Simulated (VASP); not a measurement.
# V3Si (Pm-3n) in VASP: relaxation of cell and atoms with PBE

Aim: the relaxation of cell and atoms of V3Si with PBE.

Everything below comes from runs of VASP 6.6.1. Logs are shortened: lines on timing, memory, paths and dates and some standing lists are left out, and cuts for length are marked.

## Step 1: The cell of the first run

Symmetry: Pm-3n, No. 223, cubic system. Conventional cell: a = 4.725 Å, b = 4.725 Å, c = 4.725 Å, α = 90.00°, β = 90.00°, γ = 90.00°. Within 3.5 Å of Si (site symmetry m-3) lie 12 V at 2.64 Å. V (site symmetry -4m2) has 10 V at 2.36 to 2.89 Å and 4 Si at 2.64 Å within 3.1 Å.

## Step 2: Relaxation of cell and atoms, PBE

The input, INCAR:

```
SYSTEM = V3Si
ALGO = Normal
EDIFF = 1E-7
EDIFFG = -0.003
ENCUT = 500
GGA = PE
GGA_COMPAT = .False.
IBRION = 2
ISIF = 3
ISMEAR = 0
KPAR = 4
LASPH = .True.
LCHARG = .False.
LREAL = .False.
LWAVE = .False.
NELM = 120
NELMIN = 4
NSW = 80
PREC = Accurate
SIGMA = 0.1
```

The input, KPOINTS:

```
k-points
0
Gamma
  16 16 16
  0 0 0
```

The input, POSCAR:

```
V3Si
1.0
    4.7250000000      0.0000000000      0.0000000000
    0.0000000000      4.7250000000      0.0000000000
    0.0000000000      0.0000000000      4.7250000000
Si V
2 6
Direct
    0.0000000000      0.0000000000      0.0000000000
    0.5000000000      0.5000000000      0.5000000000
    0.2500000000      0.0000000000      0.5000000000
    0.7500000000      0.0000000000      0.5000000000
    0.5000000000      0.2500000000      0.0000000000
    0.5000000000      0.7500000000      0.0000000000
    0.0000000000      0.5000000000      0.2500000000
    0.0000000000      0.5000000000      0.7500000000
```

Potentials or basis: VASP PAW PBE potentials, release 64 (Si, V_sv).

The run is started by

```sh
cat potpaw_PBE.64/Si/POTCAR potpaw_PBE.64/V_sv/POTCAR > POTCAR
mpirun -np 4 vasp_std > vasp.out
```

OUTCAR:

```text
SYSTEM = V3Si
   EDIFF = 1E-7
   EDIFFG = -0.003
   ENCUT = 500
   GGA = PE
   IBRION = 2
   ISIF = 3
   ISMEAR = 0
   LASPH = .True.
   LREAL = .False.
   NELM = 120
   NELMIN = 4
   NSW = 80
   PREC = Accurate

 ion  position               nearest neighbor table
   1  0.000  0.000  0.000-   3 2.64   4 2.64   5 2.64   6 2.64   7 2.64   8 2.64   3 2.64   4 2.64
                             7 2.64   8 2.64   5 2.64   6 2.64
   2  0.500  0.500  0.500-   3 2.64   4 2.64   5 2.64   6 2.64   7 2.64   8 2.64   5 2.64   6 2.64
                             3 2.64   4 2.64   7 2.64   8 2.64
   3  0.250  0.000  0.500-   4 2.36   4 2.36   1 2.64   1 2.64   2 2.64   2 2.64   5 2.89   6 2.89
                             6 2.89   5 2.89   8 2.89   7 2.89   8 2.89   7 2.89
   4  0.750  0.000  0.500-   3 2.36   3 2.36   1 2.64   1 2.64   2 2.64   2 2.64   5 2.89   6 2.89
                             6 2.89   5 2.89   8 2.89   7 2.89   8 2.89   7 2.89
   5  0.500  0.250  0.000-   6 2.36   6 2.36   1 2.64   2 2.64   2 2.64   1 2.64   3 2.89   4 2.89
                             3 2.89   4 2.89   8 2.89   7 2.89   7 2.89   8 2.89
   6  0.500  0.750  0.000-   5 2.36   5 2.36   1 2.64   2 2.64   2 2.64   1 2.64   3 2.89   4 2.89
                             3 2.89   4 2.89   8 2.89   7 2.89   7 2.89   8 2.89
   7  0.000  0.500  0.250-   8 2.36   8 2.36   1 2.64   2 2.64   1 2.64   2 2.64   3 2.89   4 2.89
                             5 2.89   3 2.89   4 2.89   6 2.89   5 2.89   6 2.89
   8  0.000  0.500  0.750-   7 2.36   7 2.36   1 2.64   2 2.64   1 2.64   2 2.64   3 2.89   4 2.89
                             5 2.89   3 2.89   4 2.89   6 2.89   5 2.89   6 2.89

  LATTYP: Found a simple cubic cell.
 ALAT       =     4.7250000000

  Lattice vectors:

 A1 = (   4.7250000000,   0.0000000000,   0.0000000000)
 A2 = (   0.0000000000,   4.7250000000,   0.0000000000)
 A3 = (   0.0000000000,   0.0000000000,   4.7250000000)

Analysis of symmetry for initial positions (statically):
=====================================================================
 Subroutine PRICEL returns:
 Original cell was already a primitive cell.

 Routine SETGRP: Setting up the symmetry group for a
 simple cubic supercell.

 Subroutine GETGRP returns: Found 48 space group operations
 (whereof 24 operations were pure point group operations)
 out of a pool of 48 trial point group operations.

The static configuration has the point symmetry T_h .
 The point group associated with its full space group is O_h .

Analysis of symmetry for dynamics (positions and initial velocities):
=====================================================================
 Subroutine PRICEL returns:
 Original cell was already a primitive cell.

 Routine SETGRP: Setting up the symmetry group for a
 simple cubic supercell.

 Subroutine GETGRP returns: Found 48 space group operations
 (whereof 24 operations were pure point group operations)
 out of a pool of 48 trial point group operations.

The dynamic configuration has the point symmetry T_h .
 The point group associated with its full space group is O_h .

 Subroutine INISYM returns: Found 48 space group operations
 (whereof 24 operations are pure point group operations),
 and found     1 'primitive' translations

----------------------------------------------------------------------------------------

                                     Primitive cell

  volume of cell :     105.4886

  direct lattice vectors                    reciprocal lattice vectors
     4.725000000  0.000000000  0.000000000     0.211640212  0.000000000  0.000000000
     0.000000000  4.725000000  0.000000000     0.000000000  0.211640212  0.000000000
     0.000000000  0.000000000  4.725000000     0.000000000  0.000000000  0.211640212

  length of vectors
     4.725000000  4.725000000  4.725000000     0.211640212  0.211640212  0.211640212

  position of ions in fractional coordinates (direct lattice)
     0.000000000  0.000000000  0.000000000
     0.500000000  0.500000000  0.500000000
     0.250000000  0.000000000  0.500000000
     0.750000000  0.000000000  0.500000000
     0.500000000  0.250000000  0.000000000
     0.500000000  0.750000000  0.000000000
     0.000000000  0.500000000  0.250000000
     0.000000000  0.500000000  0.750000000

  ion indices of the primitive-cell ions
   primitive index   ion index
                 1           1
                 2           2
                 3           3
                 4           4
                 5           5
                 6           6
                 7           7
                 8           8

----------------------------------------------------------------------------------------

 KPOINTS: k-points

Automatic generation of k-mesh.
 Grid dimensions read from file:
 generate k-points for:   16   16   16

 Generating k-lattice:

  Cartesian coordinates                     Fractional coordinates (reciprocal lattice)
     0.013227513  0.000000000  0.000000000     0.062500000  0.000000000  0.000000000
     0.000000000  0.013227513  0.000000000     0.000000000  0.062500000  0.000000000
     0.000000000  0.000000000  0.013227513     0.000000000  0.000000000  0.062500000

  Length of vectors
     0.013227513  0.013227513  0.013227513

  Shift w.r.t. Gamma in fractional coordinates (k-lattice)
     0.000000000  0.000000000  0.000000000

 Subroutine IBZKPT returns following result:
 ===========================================

 Found    165 irreducible k-points:

 Following reciprocal coordinates:
            Coordinates               Weight
  0.000000  0.000000  0.000000      1.000000
  0.062500  0.000000  0.000000      6.000000
  0.125000  0.000000  0.000000      6.000000
  0.187500  0.000000  0.000000      6.000000
  0.250000  0.000000  0.000000      6.000000
  0.312500  0.000000  0.000000      6.000000
[... 16 lines left out ...]
  0.437500  0.125000  0.000000     24.000000
  0.500000  0.125000  0.000000     12.000000
 [... further k-points ...]
   k-points           NKPTS =    165   k-points in BZ     NKDIM =    165   number of bands    NBANDS=     51
   number of dos      NEDOS =    301   number of ions     NIONS =      8
   total plane-waves  NPLWV =  46656
   dimension x,y,z NGX =    36 NGY =   36 NGZ =   36
   dimension x,y,z NGXF=    72 NGYF=   72 NGZF=   72
   ions per type =               2   6
   NGX,Y,Z   is equivalent  to a cutoff of  12.67, 12.67, 12.67 a.u.
   NGXF,Y,Z  is equivalent  to a cutoff of  25.33, 25.33, 25.33 a.u.
 SYSTEM =  V3Si
   PREC   = accura    normal or accurate (medium, high low for compatibility)
   ISTART =      0    job   : 0-new  1-cont  2-samecut
   ICHARG =      2    charge: 1-file 2-atom 10-const
   ISPIN  =      1    spin polarized calculation?
   LNONCOLLINEAR =      F non collinear calculations
   LSORBIT =      F    spin-orbit coupling
   LASPH  =      T    aspherical Exc in radial PAW
   ENCUT  =  500.0 eV  36.75 Ry    6.06 a.u.   8.61  8.61  8.61*2*pi/ulx,y,z
   NELM   =    120;   NELMIN=  4; NELMDL= -5     # of ELM steps
   EDIFF  = 0.1E-06   stopping-criterion for ELM
   LREAL  =      F    real-space projection
   EDIFFG = -.3E-02   stopping-criterion for IOM
   NSW    =     80    number of steps for IOM
   IBRION =      2    ionic relax: 0-MD 1-quasi-New 2-CG
   NFREE  =      1    steps in history (QN), initial steepest desc. (CG)
   ISIF   =      3    stress and relaxation
   ISYM   =      2    0-nonsym 1-usesym 2-fastsym
   POTIM  = 0.5000    time-step for ionic-motion
   TEBEG  =    0.0;   TEEND  =   0.0 temperature during run
   PSTRESS=    0.0 pullay stress
   NELECT =      86.0000    total number of electrons
   NUPDOWN=      -1.0000    fix difference up-down
   EMIN   =  10.00;   EMAX   =-10.00  energy-range for DOS
   EFERMI =   0.00;   METHOD = LEGACY
   ISMEAR =     0;   SIGMA  =   0.10  broadening in eV -4-tet -1-fermi 0-gaus
   EFERMI_NEDOS =   21; number of points for ismear=-14 and -15
   IALGO  =     38    algorithm
   IMIX   =      4    mixing-type and parameters
     AMIX     =   0.40;   BMIX     =  1.00
     AMIX_MAG =   1.60;   BMIX_MAG =  1.00
  volume/ion in A,a.u.               =      13.19        88.98
  Fermi-wavevector in a.u.,A,eV,Ry     =   1.529346  2.890045 31.822668  2.338900
  Thomas-Fermi vector in A             =   2.636980
   LORBIT       =      0    0 simple, 1 ext, 2 COOP (PROOUT), +10 PAW based schemes
   GGA     = PE    functional components
   LHFCALC =     F    Hartree Fock is set to
   AEXX    =    0.0000 exact exchange contribution
   IVDW    =     0    specifies the selected vdW correction
   LEPSILON=     F    determine dielectric tensor
   LRPA    =     F    only Hartree local field effects (RPA)
 conjugate gradient relaxation of ions
 non-spin polarized calculation
 Gauss-broadening in eV      SIGMA  =   0.10
  energy-cutoff  :      500.00
  volume of cell :      105.49
 maximum number of plane-waves:      2721
 NGX is ok and might be reduce to    36

--------------------------------------- Ionic step        1  -------------------------------------------

 number of electron      86.0000096 magnetization

 Free energy of the ion-electron system (eV)
  ---------------------------------------------------
  ext. energy  EPLUGINS =         0.00000000
  ---------------------------------------------------
  free energy    TOTEN  =       -68.54240924 eV

  energy without entropy =      -68.46509488  energy(sigma->0) =      -68.50375206

------------------------ aborting loop because EDIFF is reached ----------------------------------------

  FORCE on cell =-STRESS in cart. coord.  units (eV):
  Direction    XX          YY          ZZ          XY          YZ          ZX
  --------------------------------------------------------------------------------------
  -------------------------------------------------------------------------------------
  Total       -1.7859664     -1.7859664     -1.7859664     -0.0000000      0.0000000      0.0000000
  in kB      -27.1255415    -27.1255415    -27.1255415     -0.0000000      0.0000000      0.0000000
  external PRESSURE =     -27.1255415 kB  Pullay stress =       0.0000000 kB
[... 69 lines left out ...]
  energy  without entropy=      -68.4586338926  energy(sigma->0) =      -68.49640491

--------------------------------------- Ionic step        3  -------------------------------------------

 number of electron      86.0000086 magnetization

 Free energy of the ion-electron system (eV)
  ---------------------------------------------------
  ext. energy  EPLUGINS =         0.00000000
  ---------------------------------------------------
  free energy    TOTEN  =       -68.55526126 eV

  energy without entropy =      -68.47863170  energy(sigma->0) =      -68.51694648

 E-fermi :  10.3115     XC(G=0): -12.7175

 val. band max:       10.3110986111   @ k =   0.4375   0.4375   0.3125
 cond. band min:      10.3120816785   @ k =   0.0625   0.0000   0.0000
 fundamental gap:      0.0009830674
 Fermi energy:        10.3115152898

 k-point     1 :       0.0000    0.0000    0.0000
  band No.  band energies     occupation
      1     -53.4798      2.00000
      2     -53.4032      2.00000
      3     -53.4032      2.00000
      4     -53.1892      2.00000
      5     -53.1892      2.00000
      6     -53.1892      2.00000
[... 1285 lines left out ...]
     50      12.3458      0.00000
     51      12.6409      0.00000

 [... further k-points ...]

------------------------ aborting loop because EDIFF is reached ----------------------------------------

  FORCE on cell =-STRESS in cart. coord.  units (eV):
  Direction    XX          YY          ZZ          XY          YZ          ZX
  --------------------------------------------------------------------------------------
  -------------------------------------------------------------------------------------
  Total       -0.0068844     -0.0068844     -0.0068844     -0.0000000     -0.0000000      0.0000000
  in kB       -0.1060633     -0.1060633     -0.1060633     -0.0000000     -0.0000000      0.0000000
  external PRESSURE =      -0.1060633 kB  Pullay stress =       0.0000000 kB
[... 23 lines left out ...]
  FREE ENERGIE OF THE ION-ELECTRON SYSTEM (eV)
  ---------------------------------------------------
  free  energy   TOTEN  =       -68.5552612636 eV

  energy  without entropy=      -68.4786316995  energy(sigma->0) =      -68.51694648

 reached required accuracy - stopping structural energy minimisation
```

It took 4 min on 4 MPI ranks of Intel Xeon 6975P-C (Granite Rapids), shared host; peak memory 0.65 GiB.

What came out:

```yaml
Free_energy: -68.5553 eV
Relaxed_volume: 13.00 Å³/atom
Relaxed_cell: a = 4.703 Å, b = 4.703 Å, c = 4.703 Å, α = 90.00°, β = 90.00°, γ = 90.00°
Space_group_after_relaxing_to_0.1_Å: Pm-3n (No. 223)
Energy_gained_by_relaxing: 1.6 meV/atom
Ionic_steps: 3
Pressure_after_relaxing: 0.0 GPa
Band_gap_on_the_k_mesh: zero (bands 43 and 44 overlap by 0.81 eV)
```

The path:
```tsv
step	energy change (eV)	largest force (eV/Å)	pressure (GPa)	volume (Å³)
1	0.0000	0.0000	-2.71	105.49
2	0.0082	0.0000	3.66	102.12
3	-0.0129	0.0000	-0.01	103.99
```

Final structure:
```
CELL_PARAMETERS angstrom
4.70259 0.00000 0.00000
0.00000 4.70259 0.00000
0.00000 0.00000 4.70259
ATOMIC_POSITIONS crystal
Si 0.00000 0.00000 0.00000
Si 0.50000 0.50000 0.50000
V 0.25000 0.00000 0.50000
V 0.75000 0.00000 0.50000
V 0.50000 0.25000 0.00000
V 0.50000 0.75000 0.00000
V 0.00000 0.50000 0.25000
V 0.00000 0.50000 0.75000
```
